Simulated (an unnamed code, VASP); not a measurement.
**One calculation of Ag, two programs**

```
Ag
1.0
     0.00000    1.98181    2.07375
     1.98181    0.00000    2.07375
     1.98181    1.98181    0.00000
Ag
1
Direct
  0.00000 0.00000 0.00000
```

Change from the starting cell: strain -0.030 along x and y, +0.015 along z, atoms carried along.

Alike in both runs: task single point; functional PBE; k mesh 20 × 20 × 20; occupations gaussian, width 0.15 eV; no spin polarisation.

```csv
,VASP,unnamed code
version,VASP 6.6.1,unnamed code
potentials or method,"VASP PAW PBE potentials, release 64 (Ag)","scalar-relativistic, plane waves, PAW"
plane-wave cutoff (eV),520,420
valence electrons in the cell,11,19
```

|  | VASP | unnamed code | unnamed code less VASP |
| --- | --- | --- | --- |
| gap on the k mesh at the Fermi level (eV) | none | none | - |
| pressure (GPa) | 10.7 | 10.9 | +0.24 |
| traceless stress, the component that is largest in VASP (GPa) | -1.66 | -1.66 | -0.008 |

A gap of «none» marks a metal or a gap that the smearing closes. With one functional, cell and mesh, what is left measures potentials, basis and numerics. VASP's potentials hold 11 valence electrons a cell and the unnamed code's 19, so a difference there can come from the potentials and not from the codes.

Time and hardware:

|  | VASP | unnamed code |
| --- | --- | --- |
| wall time | not given | 6.8 s |
| run on | 1 core | 1 thread |
| processor | Intel Xeon Platinum 8488C (Sapphire Rapids) | Intel Xeon Platinum 8259CL (Skylake/Cascade Lake) |
| launch command | `mpirun -np 1 vasp_std > vasp.out` | `dft run input.yaml --threads 1 --pin off --max-ram 2560MiB --backend cpu --events-out ev --progress --plain --runs-dir out` |

Each time is that of a single run on a host shared with other jobs, which can slow it. A run may also have computed things that aren't shown. The unnamed code was a development build. These times show the scale of the cost.
